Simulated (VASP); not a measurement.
# TiO (P6_3/mmc) in VASP: further runs

Runs on TiO. Level: r2SCAN. Tasks: single point.

Everything below comes from runs of VASP 6.6.1. Logs are shortened: lines on timing, memory, paths and dates and some standing lists are left out, and cuts for length are marked.

### 1 The cell of the first run

Symmetry: P6_3/mmc, No. 194, hexagonal system. Conventional cell: a = 2.852 Å, b = 2.852 Å, c = 5.568 Å, α = 90.00°, β = 90.00°, γ = 120.00°. Within 2.9 Å of Ti (site symmetry -6m2) lie 6 O at 2.16 Å and 6 Ti at 2.85 Å. Within 2.9 Å of O (site symmetry -3m) lie 6 Ti at 2.16 Å and 8 O at 2.78 to 2.85 Å.

### 2 Single point, r2SCAN

Contents of POSCAR:

```
TiO
1.0
    2.8516080131      0.0000000000      0.0000000000
   -1.4258040066      2.4695649810      0.0000000000
    0.0000000000      0.0000000000      5.5675030000
Ti O
2 2
Direct
    0.3333333333      0.6666666667      0.2500000000
    0.6666666667      0.3333333333      0.7500000000
    0.0000000000      0.0000000000      0.0000000000
    0.0000000000      0.0000000000      0.5000000000
```

Contents of INCAR.step1:

```
SYSTEM = TiO
ALGO = Normal
EDIFF = 1E-5
ENCUT = 770
GGA = PE
GGA_COMPAT = .False.
ISMEAR = 0
ISYM = -1
LASPH = .True.
LCHARG = .False.
LREAL = .False.
LWAVE = .True.
NBANDS = 26
NELM = 120
PREC = Accurate
SIGMA = 0.1
```

Contents of INCAR.step2:

```
SYSTEM = TiO
ALGO = Normal
EDIFF = 1E-6
ENCUT = 770
GGA_COMPAT = .False.
ISIF = 2
ISMEAR = 0
ISTART = 1
ISYM = -1
LASPH = .True.
LCHARG = .True.
LELF = .True.
LMIXTAU = .True.
LREAL = .False.
LVHAR = .True.
LWAVE = .False.
METAGGA = R2SCAN
NBANDS = 26
NELM = 120
PREC = Accurate
SIGMA = 0.1
```

Contents of KPOINTS:

```
explicit points
72
Reciprocal
  0.08333333   0.08333333   0.12500000 2
  0.08333333   0.08333333   0.37500000 2
  0.08333333   0.08333333   0.62500000 2
  0.08333333   0.08333333   0.87500000 2
  0.08333333   0.25000000   0.12500000 2
  0.08333333   0.25000000   0.37500000 2
  0.08333333   0.25000000   0.62500000 2
  0.08333333   0.25000000   0.87500000 2
  0.08333333   0.41666667   0.12500000 2
  0.08333333   0.41666667   0.37500000 2
  0.08333333   0.41666667   0.62500000 2
  0.08333333   0.41666667   0.87500000 2
  0.08333333   0.58333333   0.12500000 2
  0.08333333   0.58333333   0.37500000 2
  0.08333333   0.58333333   0.62500000 2
  0.08333333   0.58333333   0.87500000 2
  0.08333333   0.75000000   0.12500000 2
  0.08333333   0.75000000   0.37500000 2
  0.08333333   0.75000000   0.62500000 2
  0.08333333   0.75000000   0.87500000 2
  0.08333333   0.91666667   0.12500000 2
  0.08333333   0.91666667   0.37500000 2
  0.08333333   0.91666667   0.62500000 2
  0.08333333   0.91666667   0.87500000 2
  0.25000000   0.08333333   0.12500000 2
  0.25000000   0.08333333   0.37500000 2
  0.25000000   0.08333333   0.62500000 2
  0.25000000   0.08333333   0.87500000 2
  0.25000000   0.25000000   0.12500000 2
  0.25000000   0.25000000   0.37500000 2
  0.25000000   0.25000000   0.62500000 2
  0.25000000   0.25000000   0.87500000 2
  0.25000000   0.41666667   0.12500000 2
  0.25000000   0.41666667   0.37500000 2
  0.25000000   0.41666667   0.62500000 2
  0.25000000   0.41666667   0.87500000 2
  0.25000000   0.58333333   0.12500000 2
  0.25000000   0.58333333   0.37500000 2
  0.25000000   0.58333333   0.62500000 2
  0.25000000   0.58333333   0.87500000 2
  0.25000000   0.75000000   0.12500000 2
  0.25000000   0.75000000   0.37500000 2
  0.25000000   0.75000000   0.62500000 2
  0.25000000   0.75000000   0.87500000 2
  0.25000000   0.91666667   0.12500000 2
  0.25000000   0.91666667   0.37500000 2
  0.25000000   0.91666667   0.62500000 2
  0.25000000   0.91666667   0.87500000 2
  0.41666667   0.08333333   0.12500000 2
  0.41666667   0.08333333   0.37500000 2
  0.41666667   0.08333333   0.62500000 2
  0.41666667   0.08333333   0.87500000 2
  0.41666667   0.25000000   0.12500000 2
  0.41666667   0.25000000   0.37500000 2
  0.41666667   0.25000000   0.62500000 2
  0.41666667   0.25000000   0.87500000 2
  0.41666667   0.41666667   0.12500000 2
  0.41666667   0.41666667   0.37500000 2
  0.41666667   0.41666667   0.62500000 2
  0.41666667   0.41666667   0.87500000 2
  0.41666667   0.58333333   0.12500000 2
  0.41666667   0.58333333   0.37500000 2
  0.41666667   0.58333333   0.62500000 2
  0.41666667   0.58333333   0.87500000 2
  0.41666667   0.75000000   0.12500000 2
  0.41666667   0.75000000   0.37500000 2
  0.41666667   0.75000000   0.62500000 2
  0.41666667   0.75000000   0.87500000 2
  0.41666667   0.91666667   0.12500000 2
  0.41666667   0.91666667   0.37500000 2
  0.41666667   0.91666667   0.62500000 2
  0.41666667   0.91666667   0.87500000 2
```

Potentials or basis: VASP PAW PBE potentials, release 64 (Ti_sv, O).

Command:

```
cat potpaw_PBE.64/Ti_sv/POTCAR potpaw_PBE.64/O/POTCAR > POTCAR
cp INCAR.step1 INCAR
mpirun -np 1 vasp_std > vasp.out
cp INCAR.step2 INCAR
mpirun -np 1 vasp_std > vasp.out
```

OUTCAR:

```text
SYSTEM = TiO
   EDIFF = 1E-6
   ENCUT = 770
   ISIF = 2
   ISMEAR = 0
   ISTART = 1
   ISYM = -1
   LASPH = .True.
   LREAL = .False.
   METAGGA = R2SCAN
   NELM = 120
   PREC = Accurate

 ion  position               nearest neighbor table
   1  0.333  0.667  0.250-   3 2.16   4 2.16   3 2.16   4 2.16   3 2.16   4 2.16
   2  0.667  0.333  0.750-   3 2.16   4 2.16   3 2.16   4 2.16   3 2.16   4 2.16
   3  0.000  0.000  0.000-   1 2.16   2 2.16   2 2.16   1 2.16   2 2.16   1 2.16
   4  0.000  0.000  0.500-   1 2.16   2 2.16   2 2.16   1 2.16   2 2.16   1 2.16

IMPORTANT INFORMATION: All symmetrisations will be switched off!
NOSYMM: (Re-)initialisation of all symmetry stuff for point group C_1.

----------------------------------------------------------------------------------------

                                     Primitive cell

  volume of cell :      39.2076

  direct lattice vectors                    reciprocal lattice vectors
     2.851608013  0.000000000  0.000000000     0.350679334  0.202464808  0.000000000
    -1.425804007  2.469564981  0.000000000     0.000000000  0.404929616  0.000000000
     0.000000000  0.000000000  5.567503000     0.000000000  0.000000000  0.179613733

  length of vectors
     2.851608013  2.851608013  5.567503000     0.404929616  0.404929616  0.179613733

  position of ions in fractional coordinates (direct lattice)
     0.333333333  0.666666667  0.250000000
     0.666666667  0.333333333  0.750000000
     0.000000000  0.000000000  0.000000000
     0.000000000  0.000000000  0.500000000

  ion indices of the primitive-cell ions
   primitive index   ion index
                 1           1
                 2           2
                 3           3
                 4           4

----------------------------------------------------------------------------------------

 KPOINTS: explicit points

Read explicit list of k-points.

 Found     72 k-points:

 Following reciprocal coordinates:
            Coordinates               Weight
  0.083333  0.083333  0.125000      0.013889
  0.083333  0.083333  0.375000      0.013889
  0.083333  0.083333  0.625000      0.013889
  0.083333  0.083333  0.875000      0.013889
  0.083333  0.250000  0.125000      0.013889
  0.083333  0.250000  0.375000      0.013889
[... 16 lines left out ...]
  0.083333  0.916667  0.625000      0.013889
  0.083333  0.916667  0.875000      0.013889
 [... further k-points ...]
   k-points           NKPTS =     72   k-points in BZ     NKDIM =     72   number of bands    NBANDS=     26
   number of dos      NEDOS =    301   number of ions     NIONS =      4
   total plane-waves  NPLWV =  39200
   dimension x,y,z NGX =    28 NGY =   28 NGZ =   50
   dimension x,y,z NGXF=    56 NGYF=   56 NGZF=  100
   ions per type =               2   2
   NGX,Y,Z   is equivalent  to a cutoff of  16.32, 16.32, 14.93 a.u.
   NGXF,Y,Z  is equivalent  to a cutoff of  32.65, 32.65, 29.86 a.u.
 SYSTEM =  TiO
   PREC   = accura    normal or accurate (medium, high low for compatibility)
   ISTART =      1    job   : 0-new  1-cont  2-samecut
   ICHARG =      0    charge: 1-file 2-atom 10-const
   ISPIN  =      1    spin polarized calculation?
   LNONCOLLINEAR =      F non collinear calculations
   LSORBIT =      F    spin-orbit coupling
   LASPH  =      T    aspherical Exc in radial PAW
   ENCUT  =  770.0 eV  56.59 Ry    7.52 a.u.   6.45  6.45 12.60*2*pi/ulx,y,z
   NELM   =    120;   NELMIN=  2; NELMDL=  0     # of ELM steps
   EDIFF  = 0.1E-05   stopping-criterion for ELM
   LREAL  =      F    real-space projection
   EDIFFG = 0.1E-04   stopping-criterion for IOM
   NSW    =      0    number of steps for IOM
   IBRION =     -1    ionic relax: 0-MD 1-quasi-New 2-CG
   NFREE  =      0    steps in history (QN), initial steepest desc. (CG)
   ISIF   =      2    stress and relaxation
   ISYM   =     -1    0-nonsym 1-usesym 2-fastsym
   POTIM  = 0.5000    time-step for ionic-motion
   TEBEG  =    0.0;   TEEND  =   0.0 temperature during run
   PSTRESS=    0.0 pullay stress
   NELECT =      36.0000    total number of electrons
   NUPDOWN=      -1.0000    fix difference up-down
   EMIN   =  10.00;   EMAX   =-10.00  energy-range for DOS
   EFERMI =   0.00;   METHOD = LEGACY
   ISMEAR =     0;   SIGMA  =   0.10  broadening in eV -4-tet -1-fermi 0-gaus
   EFERMI_NEDOS =   21; number of points for ismear=-14 and -15
   IALGO  =     38    algorithm
   IMIX   =      4    mixing-type and parameters
     AMIX     =   0.40;   BMIX     =  1.00
     AMIX_MAG =   1.60;   BMIX_MAG =  1.00
  volume/ion in A,a.u.               =       9.80        66.15
  Fermi-wavevector in a.u.,A,eV,Ry     =   1.591178  3.006890 34.447873  2.531847
  Thomas-Fermi vector in A             =   2.689758
   LORBIT       =      0    0 simple, 1 ext, 2 COOP (PROOUT), +10 PAW based schemes
   METAGGA = R2SCAN    functional components
   LHFCALC =     F    Hartree Fock is set to
   AEXX    =    0.0000 exact exchange contribution
   IVDW    =     0    specifies the selected vdW correction
   LEPSILON=     F    determine dielectric tensor
   LRPA    =     F    only Hartree local field effects (RPA)
 non-spin polarized calculation
 Gauss-broadening in eV      SIGMA  =   0.10
  energy-cutoff  :      770.00
  volume of cell :       39.21
 maximum number of plane-waves:      1924
 NGX is ok and might be reduce to    28

 number of electron      35.9999998 magnetization

 Free energy of the ion-electron system (eV)
  ---------------------------------------------------
  ext. energy  EPLUGINS =         0.00000000
  ---------------------------------------------------
  free energy    TOTEN  =       -48.66335755 eV

  energy without entropy =      -48.66264049  energy(sigma->0) =      -48.66299902

 E-fermi :  11.3357     XC(G=0): -13.5906

 val. band max:       11.1962509158   @ k =   0.4167   0.4167   0.1250
 cond. band min:      11.4610368993   @ k =   0.0833   0.9167   0.8750
 fundamental gap:      0.2647859835
 Fermi energy:        11.3356601644

 k-point     1 :       0.0833    0.0833    0.1250
  band No.  band energies     occupation
      1     -48.8249      2.00000
      2     -48.7893      2.00000
      3     -24.4562      2.00000
      4     -24.0629      2.00000
      5     -23.8284      2.00000
      6     -23.8185      2.00000
[... 18 lines left out ...]
     25      13.8975      0.00000
     26      14.3186      0.00000

 k-point     2 :       0.0833    0.0833    0.3750
  band No.  band energies     occupation
      1     -48.8146      2.00000
      2     -48.7998      2.00000
      3     -24.3482      2.00000
      4     -24.1875      2.00000
      5     -23.8178      2.00000
      6     -23.8158      2.00000
[... 18 lines left out ...]
     25      13.6622      0.00000
     26      14.1680      0.00000

 k-point     3 :       0.0833    0.0833    0.6250
  band No.  band energies     occupation
      1     -48.8146      2.00000
      2     -48.7998      2.00000
      3     -24.3482      2.00000
      4     -24.1875      2.00000
      5     -23.8178      2.00000
      6     -23.8158      2.00000
[... 18 lines left out ...]
     25      13.6622      0.00000
     26      14.1680      0.00000

 k-point     4 :       0.0833    0.0833    0.8750
  band No.  band energies     occupation
      1     -48.8249      2.00000
      2     -48.7893      2.00000
      3     -24.4562      2.00000
      4     -24.0629      2.00000
      5     -23.8284      2.00000
      6     -23.8185      2.00000
[... 18 lines left out ...]
     25      13.8975      0.00000
     26      14.3186      0.00000

 k-point     5 :       0.0833    0.2500    0.1250
  band No.  band energies     occupation
      1     -48.7667      2.00000
      2     -48.7421      2.00000
      3     -24.3064      2.00000
      4     -24.1936      2.00000
      5     -24.1128      2.00000
      6     -24.0307      2.00000
[... 18 lines left out ...]
     25      14.0745      0.00000
     26      14.7255      0.00000

 k-point     6 :       0.0833    0.2500    0.3750
  band No.  band energies     occupation
      1     -48.7595      2.00000
      2     -48.7493      2.00000
      3     -24.2759      2.00000
      4     -24.2228      2.00000
      5     -24.0932      2.00000
      6     -24.0513      2.00000
[... 427 lines left out ...]
 k-point    21 :       0.0833    0.9167    0.1250
  band No.  band energies     occupation
      1     -48.8402      2.00000
      2     -48.8022      2.00000
      3     -24.4947      2.00000
      4     -24.0691      2.00000
      5     -23.7396      2.00000
      6     -23.7249      2.00000
[... 18 lines left out ...]
     25      13.5737      0.00000
     26      14.2278      0.00000

 k-point    22 :       0.0833    0.9167    0.3750
  band No.  band energies     occupation
      1     -48.8291      2.00000
      2     -48.8134      2.00000
      3     -24.3752      2.00000
      4     -24.1996      2.00000
      5     -23.7337      2.00000
      6     -23.7274      2.00000
[... 18 lines left out ...]
     25      13.7724      0.00000
     26      14.0475      0.00000

 k-point    23 :       0.0833    0.9167    0.6250
  band No.  band energies     occupation
      1     -48.8291      2.00000
      2     -48.8134      2.00000
      3     -24.3752      2.00000
      4     -24.1996      2.00000
      5     -23.7337      2.00000
      6     -23.7274      2.00000
[... 18 lines left out ...]
     25      13.7724      0.00000
     26      14.0475      0.00000

 k-point    24 :       0.0833    0.9167    0.8750
  band No.  band energies     occupation
      1     -48.8402      2.00000
      2     -48.8022      2.00000
      3     -24.4947      2.00000
      4     -24.0691      2.00000
      5     -23.7396      2.00000
      6     -23.7249      2.00000
[... 18 lines left out ...]
     25      13.5737      0.00000
     26      14.2278      0.00000

 [... further k-points ...]
[... 5 lines left out ...]
  --------------------------------------------------------------------------------------
  -------------------------------------------------------------------------------------
  Total       -0.9782811     -1.0866373     -0.6257529     -0.0938370      0.0000035      0.0000023
  in kB      -39.9763834    -44.4042407    -25.5707060     -3.8345463      0.0001440      0.0000939
  external PRESSURE =     -36.6504434 kB  Pullay stress =       0.0000000 kB

 VOLUME and BASIS-vectors are now :
 -----------------------------------------------------------------------------
  energy-cutoff  :      770.00
  volume of cell :       39.21
      direct lattice vectors                 reciprocal lattice vectors
     2.851608013  0.000000000  0.000000000     0.350679334  0.202464808  0.000000000
    -1.425804007  2.469564981  0.000000000     0.000000000  0.404929616  0.000000000
     0.000000000  0.000000000  5.567503000     0.000000000  0.000000000  0.179613733

 POSITION                                       TOTAL-FORCE (eV/Angst)
 -----------------------------------------------------------------------------------
     -0.00000      1.64638      1.39188        -0.002971      0.001714      0.000002
      1.42580      0.82319      4.17563         0.002966     -0.001712     -0.000002
      0.00000      0.00000      0.00000         0.000002     -0.000001      0.000002
      0.00000      0.00000      2.78375         0.000002     -0.000001     -0.000002
 -----------------------------------------------------------------------------------
    total drift:                               -0.000008      0.000003     -0.000000

  FREE ENERGIE OF THE ION-ELECTRON SYSTEM (eV)
  ---------------------------------------------------
  free  energy   TOTEN  =       -48.6633575547 eV

  energy  without entropy=      -48.6626404882  energy(sigma->0) =      -48.66299902
```

Wall time 5.2 min (1 thread of Intel Xeon Platinum 8559C (Emerald Rapids), shared host); peak memory 0.27 GiB.

Results:

| Quantity | Value |
| --- | --- |
| Free energy | -48.6634 eV |
| Pressure | -3.7 GPa |
| Largest force | 0.003 eV/Å |
| Band gap on the k mesh | 0.26 eV (least direct gap 0.88 eV) |

Forces in eV/Å, atoms in the order of the input:
```
Ti  -0.003  0.002  0.000
Ti   0.003 -0.002  0.000
O    0.000  0.000  0.000
O    0.000  0.000  0.000
```

Caveat: the cell stands under tension; the PAW data sets were made with another functional, which shifts forces and pressure a little; a shifted mesh leaves out Γ, where band edges can lie. A k mesh can miss the band edges.

(Continued in part 2 of 2.)

The gap in the log of VASP goes by the Fermi energy; the results here count the filled bands.